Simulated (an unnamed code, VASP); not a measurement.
## One calculation of I, two programs

```xyz
1
Lattice="0.0000 2.3656 3.9098 2.1922 0.0000 3.9098 2.1922 2.3656 0.0000" Properties=species:S:1:pos:R:3 pbc="T T T"
I     0.0000    0.0000    0.0000
```

Alike in both runs: task single point; functional PBE; k mesh 9 × 9 × 9; occupations gaussian, width 0.028 eV; no spin polarisation.

|  | VASP | unnamed code |
| --- | --- | --- |
| version | VASP 6.6.1 | unnamed code |
| potentials or method | VASP PAW PBE potentials, release 64 (I), cutoff 520 eV | all-electron LAPW, scalar-relativistic |

The unnamed code gave:

```
gap on the k mesh at the Fermi level (eV)                     : none
pressure (GPa)                                                : 0.5
traceless stress, the component that is largest in VASP (GPa) : 0.31
```

Problem. Estimate VASP's values.

Solution. gap on the k mesh at the Fermi level (eV): none; pressure (GPa): 0.4; traceless stress, the component that is largest in VASP (GPa): 0.35.

A gap of «none» marks a metal or a gap that the smearing closes. The unnamed code ran all-electron here, and VASP with PAW potentials.

Neither program's run includes spin-orbit coupling.

Cost of the runs:

|  | VASP | unnamed code |
| --- | --- | --- |
| wall time | not given | 9.9 s |
| run on | 1 core | 1 thread |
| processor | Intel Xeon Platinum 8488C (Sapphire Rapids) | Arm Neoverse V1 |
| launch command | `mpirun -np 1 vasp_std > vasp.out` | `dft run input.yaml --threads 1 --pin off --max-ram 3072MiB --backend cpu --events-out ev --progress --plain --runs-dir out` |

Each run was timed once on a shared host, so it is rough. A time includes anything else that the run computed. The unnamed code was a development build. These times show the scale of the cost.
